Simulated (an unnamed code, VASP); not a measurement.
**P in VASP and in the unnamed code**

```
P
1.0
     3.56527    0.00000    0.00000
     0.00000    3.56527    0.00000
     0.00000    0.00000    3.88031
P
3
Cartesian
  0.0000 1.7826 1.9402
  1.7826 0.0000 1.9402
  1.7826 1.7826 0.0000
```

Alike in both runs: task relaxation of cell and atoms; functional PBE; k mesh 14 × 14 × 12; occupations gaussian, width 0.1 eV; no spin polarisation.

|  | VASP | unnamed code |
| --- | --- | --- |
| version | VASP 6.6.1 | unnamed code |
| potentials or method | VASP PAW PBE potentials, release 64 (P) | scalar-relativistic, plane waves, PAW |
| plane-wave cutoff (eV) | 600 | 420 |
| valence electrons in the cell | 15 | 15 |

The unnamed code gave:

```
gap on the k mesh at the Fermi level, each at its own relaxed structure (eV)  : none
relaxed volume (Å³/atom)                                                      : 16.19
relaxed length of the cell vector where the two differ most in proportion (Å) : 3.658
```

Task: Which values does VASP return?

Result: gap on the k mesh at the Fermi level, each at its own relaxed structure (eV): none; relaxed volume (Å³/atom): 16.17; relaxed length of the cell vector where the two differ most in proportion (Å): 3.656.

A gap of «none» marks a metal or a gap that the smearing closes.

How long it took:

- unnamed code: 116 s of wall time on 1 thread of an Intel Xeon at 2.5 GHz (Skylake/Cascade Lake), started by `dft run input.yaml --threads 1 --pin off --max-ram 2560MiB --backend cpu --events-out ev --progress --plain --runs-dir out`.

Each time is that of a single run on a shared host, so it is rough. The unnamed code's time covers its whole relaxation, of 6 steps. The unnamed code was a development build. These times show the scale of the cost.
